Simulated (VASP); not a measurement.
Here is a VASP 6.6.1 calculation.

File INCAR:

```
  ALGO = Normal
  EDIFF = 1E-6
  ENCUT = 520
  GGA = PS
  ISIF = 2
  ISMEAR = -1
  LASPH = T
  LCHARG = F
  LREAL = F
  LWAVE = F
  NBANDS = 22
  NELM = 100
  PREC = Accurate
  SIGMA = 0.05
```

KPOINTS

```
k-points
0
Gamma
  6 6 6
```

POSCAR

```
Ca
1.0
   -2.5993260000      2.5993260000      5.5599290000
    2.5993260000     -2.5993260000      5.5599290000
    2.5993260000      2.5993260000     -5.5599290000
Ca
3
Direct
    0.7500000000      0.2500000000      0.5000000000
    0.2500000000      0.7500000000      0.5000000000
    0.5000000000      0.5000000000      0.0000000000
```

Potentials or basis: VASP PAW PBE potentials, release 64 (Ca_sv).

Launch:

```console
$ cat potpaw_PBE.64/Ca_sv/POTCAR > POTCAR
$ mpirun -np 1 vasp_std > vasp.out
```

Predict the band gap on the k mesh.

zero (bands 15 and 16 overlap by 0.55 eV).

Predict the pressure.

-0.3 GPa.

Stress tensor (GPa, compression positive):
```
-0.72  0.00  0.00
 0.00 -0.72  0.00
 0.00  0.00  0.57
```

Caveat: the PAW data sets were made with another functional, which shifts forces and pressure a little.

Time and hardware: the PBEsol single point behind this (3 atoms in its input) needed 2.1 min (wall time) on one MPI rank of Intel Xeon (Emerald Rapids). The host was shared with other jobs.
